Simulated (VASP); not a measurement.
# CSO in VASP: notebook

The runs below take CSO through single point, with PBE+D3(BJ).

Everything below comes from runs of VASP 6.6.1. Logs are shortened: lines on timing, memory, paths and dates and some standing lists are left out, and cuts for length are marked.

**1. The cell of the first run**

The cell holds a disordered packing, 36 atoms: a = 9.642 Å, b = 9.642 Å, c = 9.642 Å, α = 90.00°, β = 90.00°, γ = 90.00°.

**2. Single point, PBE+D3(BJ)**

INCAR

```
ALGO = Normal
EDIFF = 1E-7
ENCUT = 520
GGA = PE
ISIF = 2
ISMEAR = -1
IVDW = 12
LASPH = True
LCHARG = False
LREAL = Auto
LWAVE = False
NBANDS = 120
NELM = 100
PREC = Accurate
SIGMA = 0.05
```

KPOINTS

```
k-points
0
Gamma
  1 1 1
```

POSCAR

```
CSO
1.0
    9.6420030000      0.0000000000      0.0000000000
    0.0000000000      9.6420030000      0.0000000000
    0.0000000000      0.0000000000      9.6420030000
O C S
12 12 12
Direct
    0.2466085107      0.7473550879     -0.0122173785
    0.6905826518      0.7031526541      0.6764673274
    0.1363409657      0.3948349736      0.3497613515
    0.5530282453      0.5235426705      0.8734181062
    0.9913189199      0.7685540027      0.9716964411
    0.0219352763      0.0129744826      0.2924599795
    0.9589293843      0.5406034410      0.7229410736
    0.8931235553      0.3572079370      0.1432689867
    0.3190415933      0.5564300281      0.4643952092
    0.7679317254      0.0085459422     -0.1264052708
    0.7155359732      0.6416094249      0.3322857294
    0.5198090065      0.2470648474      0.6216239510
    0.2878343846      0.7485892713      0.1035573210
    0.5950112233      0.7760628160      0.7131713193
    0.1494606463      0.3151419887      0.4448971858
    0.4394522590      0.4938185562      0.8338205246
    0.9856250823      0.8274318106      0.8664797138
    0.0943683589      0.0811657080      0.2159820942
    0.8800349886      0.4464321366      0.7297653817
    0.8397943871      0.3273178820      0.2552270519
    0.3788320746      0.4877824659      0.3830531893
    0.6697778460      0.0642086504     -0.0759489496
    0.7501034795      0.7493152616      0.3729619250
    0.5215617543      0.1867143165      0.5113564059
    0.3344844427      0.8136587387      0.2355112314
    0.4981952401      0.8804913253      0.7874712339
    0.1610868613      0.2330532359      0.5832294389
    0.2879277262      0.4406345860      0.8167182690
    0.9860814190      0.8939014020      0.7180976816
    0.1951358032      0.1613668861      0.1238539337
    0.7606407092      0.3389959534      0.7269340198
    0.8290704743      0.3031009221      0.4159198042
    0.4428851557      0.4247872563      0.2467744513
    0.5758761950      0.1865898610     -0.0242273312
    0.8071559405      0.8996367249      0.4096762882
    0.4952601653      0.1046048212      0.3784379656
```

Potentials or basis: VASP PAW PBE potentials, release 64 (O, C, S).

Launch:

```console
$ cat potpaw_PBE.64/O/POTCAR potpaw_PBE.64/C/POTCAR potpaw_PBE.64/S/POTCAR > POTCAR
$ mpirun -np 1 vasp_gam > vasp.out
```

OUTCAR:

```text
EDIFF = 1E-7
   ENCUT = 520
   GGA = PE
   ISIF = 2
   ISMEAR = -1
   IVDW = 12
   LASPH = True
   LREAL = Auto
   NELM = 100
   PREC = Accurate
 IVDW          = 12

 ion  position               nearest neighbor table
   1  0.247  0.747  0.988-  13 1.19
   2  0.691  0.703  0.676-  14 1.21
   3  0.136  0.395  0.350-  15 1.20
   4  0.553  0.524  0.873-  16 1.19
   5  0.991  0.769  0.972-  17 1.16
   6  0.022  0.013  0.292-  18 1.21
   7  0.959  0.541  0.723-  19 1.19
   8  0.893  0.357  0.143-  20 1.23
   9  0.319  0.556  0.464-  21 1.18
  10  0.768  0.009  0.874-  22 1.19
  11  0.716  0.642  0.332-  23 1.16
  12  0.520  0.247  0.622-  24 1.21
  13  0.288  0.749  0.104-   1 1.19  25 1.49
  14  0.595  0.776  0.713-   2 1.21  26 1.55
  15  0.149  0.315  0.445-   3 1.20  27 1.56
  16  0.439  0.494  0.834-   4 1.19  28 1.56
  17  0.986  0.827  0.866-   5 1.16  29 1.57
  18  0.094  0.081  0.216-   6 1.21  30 1.53
  19  0.880  0.446  0.730-   7 1.19  31 1.55
  20  0.840  0.327  0.255-   8 1.23  32 1.57
  21  0.379  0.488  0.383-   9 1.18  33 1.57
  22  0.670  0.064  0.924-  10 1.19  34 1.57
  23  0.750  0.749  0.373-  11 1.16  35 1.59
  24  0.522  0.187  0.511-  12 1.21  36 1.53
  25  0.334  0.814  0.236-  13 1.49
  26  0.498  0.880  0.787-  14 1.55
  27  0.161  0.233  0.583-  15 1.56
  28  0.288  0.441  0.817-  16 1.56
  29  0.986  0.894  0.718-  17 1.57
  30  0.195  0.161  0.124-  18 1.53
  31  0.761  0.339  0.727-  19 1.55
  32  0.829  0.303  0.416-  20 1.57
  33  0.443  0.425  0.247-  21 1.57
  34  0.576  0.187  0.976-  22 1.57
  35  0.807  0.900  0.410-  23 1.59
  36  0.495  0.105  0.378-  24 1.53

  LATTYP: Found a simple cubic cell.
 ALAT       =     9.6420030000

  Lattice vectors:

 A1 = (   9.6420030000,   0.0000000000,   0.0000000000)
 A2 = (   0.0000000000,   9.6420030000,   0.0000000000)
 A3 = (   0.0000000000,   0.0000000000,   9.6420030000)

Analysis of symmetry for initial positions (statically):
=====================================================================
 Subroutine PRICEL returns:
 Original cell was already a primitive cell.

 Routine SETGRP: Setting up the symmetry group for a
 simple cubic supercell.

 Subroutine GETGRP returns: Found  1 space group operations
 (whereof  1 operations were pure point group operations)
 out of a pool of 48 trial point group operations.

The static configuration has the point symmetry C_1 .

Analysis of symmetry for dynamics (positions and initial velocities):
=====================================================================
 Subroutine PRICEL returns:
 Original cell was already a primitive cell.

 Routine SETGRP: Setting up the symmetry group for a
 simple cubic supercell.

 Subroutine GETGRP returns: Found  1 space group operations
 (whereof  1 operations were pure point group operations)
 out of a pool of 48 trial point group operations.

The dynamic configuration has the point symmetry C_1 .

 Subroutine INISYM returns: Found  1 space group operations
 (whereof  1 operations are pure point group operations),
 and found     1 'primitive' translations

----------------------------------------------------------------------------------------

                                     Primitive cell

  volume of cell :     896.3999

  direct lattice vectors                    reciprocal lattice vectors
     9.642003000  0.000000000  0.000000000     0.103712890  0.000000000  0.000000000
     0.000000000  9.642003000  0.000000000     0.000000000  0.103712890  0.000000000
     0.000000000  0.000000000  9.642003000     0.000000000  0.000000000  0.103712890

  length of vectors
     9.642003000  9.642003000  9.642003000     0.103712890  0.103712890  0.103712890

  position of ions in fractional coordinates (direct lattice)
     0.246608511  0.747355088  0.987782622
     0.690582652  0.703152654  0.676467327
     0.136340966  0.394834974  0.349761351
     0.553028245  0.523542670  0.873418106
     0.991318920  0.768554003  0.971696441
     0.021935276  0.012974483  0.292459980
[... 28 lines left out ...]
     0.807155941  0.899636725  0.409676288
     0.495260165  0.104604821  0.378437966

  ion indices of the primitive-cell ions
   primitive index   ion index
                 1           1
                 2           2
                 3           3
                 4           4
                 5           5
                 6           6
[... 28 lines left out ...]
                35          35
                36          36

----------------------------------------------------------------------------------------

 KPOINTS: k-points

Automatic generation of k-mesh.
 Grid dimensions read from file:
 generate k-points for:    1    1    1

 Generating k-lattice:

  Cartesian coordinates                     Fractional coordinates (reciprocal lattice)
     0.103712890  0.000000000  0.000000000     1.000000000  0.000000000  0.000000000
     0.000000000  0.103712890  0.000000000     0.000000000  1.000000000  0.000000000
     0.000000000  0.000000000  0.103712890     0.000000000  0.000000000  1.000000000

  Length of vectors
     0.103712890  0.103712890  0.103712890

  Shift w.r.t. Gamma in fractional coordinates (k-lattice)
     0.000000000  0.000000000  0.000000000

 Subroutine IBZKPT returns following result:
 ===========================================

 Found      1 irreducible k-points:

 Following reciprocal coordinates:
            Coordinates               Weight
  0.000000  0.000000  0.000000      1.000000
   k-points           NKPTS =      1   k-points in BZ     NKDIM =      1   number of bands    NBANDS=    120
   number of dos      NEDOS =    301   number of ions     NIONS =     36
   total plane-waves  NPLWV = 373248
   dimension x,y,z NGX =    72 NGY =   72 NGZ =   72
   dimension x,y,z NGXF=   144 NGYF=  144 NGZF=  144
   ions per type =              12  12  12
   NGX,Y,Z   is equivalent  to a cutoff of  12.41, 12.41, 12.41 a.u.
   NGXF,Y,Z  is equivalent  to a cutoff of  24.83, 24.83, 24.83 a.u.
 SYSTEM =  unknown system
   PREC   = accura    normal or accurate (medium, high low for compatibility)
   ISTART =      0    job   : 0-new  1-cont  2-samecut
   ICHARG =      2    charge: 1-file 2-atom 10-const
   ISPIN  =      1    spin polarized calculation?
   LNONCOLLINEAR =      F non collinear calculations
   LSORBIT =      F    spin-orbit coupling
   LASPH  =      T    aspherical Exc in radial PAW
   ENCUT  =  520.0 eV  38.22 Ry    6.18 a.u.  17.93 17.93 17.93*2*pi/ulx,y,z
   NELM   =    100;   NELMIN=  2; NELMDL= -5     # of ELM steps
   EDIFF  = 0.1E-06   stopping-criterion for ELM
   LREAL  =      T    real-space projection
   EDIFFG = 0.1E-05   stopping-criterion for IOM
   NSW    =      0    number of steps for IOM
   IBRION =     -1    ionic relax: 0-MD 1-quasi-New 2-CG
   NFREE  =      0    steps in history (QN), initial steepest desc. (CG)
   ISIF   =      2    stress and relaxation
   ISYM   =      2    0-nonsym 1-usesym 2-fastsym
   POTIM  = 0.5000    time-step for ionic-motion
   TEBEG  =    0.0;   TEEND  =   0.0 temperature during run
   PSTRESS=    0.0 pullay stress
   NELECT =     192.0000    total number of electrons
   NUPDOWN=      -1.0000    fix difference up-down
   EMIN   =  10.00;   EMAX   =-10.00  energy-range for DOS
   EFERMI =   0.00;   METHOD = LEGACY
   ISMEAR =    -1;   SIGMA  =   0.05  broadening in eV -4-tet -1-fermi 0-gaus
   EFERMI_NEDOS =   21; number of points for ismear=-14 and -15
   IALGO  =     38    algorithm
   IMIX   =      4    mixing-type and parameters
     AMIX     =   0.40;   BMIX     =  1.00
     AMIX_MAG =   1.60;   BMIX_MAG =  1.00
  volume/ion in A,a.u.               =      24.90       168.03
  Fermi-wavevector in a.u.,A,eV,Ry     =   0.979508  1.851002 13.053918  0.959436
  Thomas-Fermi vector in A             =   2.110366
   LORBIT       =      0    0 simple, 1 ext, 2 COOP (PROOUT), +10 PAW based schemes
   GGA     = PE    functional components
   LHFCALC =     F    Hartree Fock is set to
   AEXX    =    0.0000 exact exchange contribution
   IVDW    =    12    specifies the selected vdW correction
   LEPSILON=     F    determine dielectric tensor
   LRPA    =     F    only Hartree local field effects (RPA)
 non-spin polarized calculation
  energy-cutoff  :      520.00
  volume of cell :      896.40
 maximum number of plane-waves:     12056
 NGX is ok and might be reduce to    70
   NGX = 35   NGY = 35   NGZ = 35

 number of electron     192.0000015 magnetization

 Free energy of the ion-electron system (eV)
  ---------------------------------------------------
  ext. energy  EPLUGINS =         0.00000000
  ---------------------------------------------------
  free energy    TOTEN  =      -234.00532259 eV

  energy without entropy =     -234.00532259  energy(sigma->0) =     -234.00532259

 E-fermi :  -0.7641     XC(G=0):  -6.6862

 val. band max:       -1.9860596184   @ k =   0.0000   0.0000   0.0000
 cond. band min:       1.2683392720   @ k =   0.0000   0.0000   0.0000
 fundamental gap:      3.2543988905
 Fermi energy:        -0.7641102297

 k-point     1 :       0.0000    0.0000    0.0000
  band No.  band energies     occupation
      1     -23.8742      2.00000
      2     -23.8172      2.00000
      3     -23.6649      2.00000
      4     -23.5390      2.00000
      5     -23.4904      2.00000
      6     -23.4172      2.00000
[... 100 lines left out ...]
    107       2.3522      0.00000
    108       2.3655      0.00000
 [bands above 108 left out]

------------------------ aborting loop because EDIFF is reached ----------------------------------------

 Edisp (eV)   -3.34443

 E8    (eV) :    -1.0408

  FORCE on cell =-STRESS in cart. coord.  units (eV):
  Direction    XX          YY          ZZ          XY          YZ          ZX
  --------------------------------------------------------------------------------------
  -------------------------------------------------------------------------------------
  Total       5.22904     1.40679     0.88241     3.84838     5.10229     4.16206
  in kB       9.34610     2.51441     1.57717     6.87840     9.11956     7.43904
  external pressure =        4.48 kB  Pullay stress =        0.00 kB

 VOLUME and BASIS-vectors are now :
 -----------------------------------------------------------------------------
  energy-cutoff  :      520.00
  volume of cell :      896.40
      direct lattice vectors                 reciprocal lattice vectors
     9.642003000  0.000000000  0.000000000     0.103712890  0.000000000  0.000000000
     0.000000000  9.642003000  0.000000000     0.000000000  0.103712890  0.000000000
     0.000000000  0.000000000  9.642003000     0.000000000  0.000000000  0.103712890

 POSITION                                       TOTAL-FORCE (eV/Angst)
 -----------------------------------------------------------------------------------
      2.37780      7.20600      9.52420         0.597891     -1.595488      0.219033
      6.65860      6.77980      6.52250        -2.748074      1.547590      0.320229
      1.31460      3.80700      3.37240        -0.081299     -2.078171      1.526252
      5.33230      5.04800      8.42150        -1.274671     -0.009847     -0.903271
      9.55830      7.41040      9.36910        -0.693714     -0.191667      1.048035
      0.21150      0.12510      2.81990         1.853948      1.838761     -1.869315
[... 28 lines left out ...]
      7.78260      8.67430      3.95010        -1.072259     -1.567685      0.011289
      4.77530      1.00860      3.64890         0.184135     -0.734867     -1.021203
 -----------------------------------------------------------------------------------
    total drift:                               -0.028887     -0.006866     -0.015561

  FREE ENERGIE OF THE ION-ELECTRON SYSTEM (eV)
  ---------------------------------------------------
  free  energy   TOTEN  =      -237.3497553926 eV

  energy  without entropy=     -237.3497553925  energy(sigma->0) =     -237.34975539
```

Wall time 3.2 min (1 thread of AMD EPYC 7R43 (Zen 3), shared host); peak memory 0.66 GiB.

What came out:

```yaml
Free_energy: -237.3498 eV
Pressure: 0.4 GPa
Largest_force: 4.836 eV/Å
Band_gap_on_the_k_mesh: 3.25 eV
Dispersion_energy_per_atom: -0.093 eV
```

Forces on the atoms (eV/Å):
```
O    0.598 -1.595  0.219
O   -2.748  1.548  0.320
O   -0.081 -2.078  1.526
O   -1.275 -0.010 -0.903
O   -0.694 -0.192  1.048
O    1.854  1.839 -1.869
O   -0.151 -0.956  0.232
O   -2.673 -1.103  3.005
O    0.710 -0.364  0.666
O   -1.509 -0.005  1.114
O   -0.637 -1.601 -0.284
O    0.281 -1.179 -2.461
C   -1.541  0.773 -4.518
C    3.402 -1.656 -0.202
C   -0.672  2.079 -1.200
C    0.992 -0.227  1.714
C    0.357  0.199 -1.583
C   -1.915 -2.314  2.291
C    0.455  1.471 -0.305
C    3.410  1.303 -2.767
C   -0.002  1.077 -1.375
C    1.952  1.151 -0.733
C    1.132  2.826  0.382
C   -0.859  1.411  3.369
S    1.555  0.793  4.389
S   -1.223 -0.095 -0.451
S    0.032 -0.480 -0.319
S    0.054  0.353 -0.369
S    0.431 -0.139  0.245
S    0.727  0.664 -1.005
S    0.393 -0.368  0.367
S   -1.046 -0.213 -0.630
S    0.164  0.062  0.679
S   -0.583 -0.671  0.415
S   -1.072 -1.568  0.011
S    0.184 -0.735 -1.021
```

Levels at points of the mesh, in eV from the valence-band top:
| k point | band 94 | band 95 | band 96 | band 97 | band 98 | band 99 |
| --- | --- | --- | --- | --- | --- | --- |
| (0.00, 0.00, 0.00) | -0.18 | -0.07 | 0.00 | 3.25 | 3.52 | 3.71 |

Caveat: the k points lie up to 0.65 Å⁻¹ apart; the atoms stand as in a frame of molecular dynamics.

(Continued in part 2 of 2.)
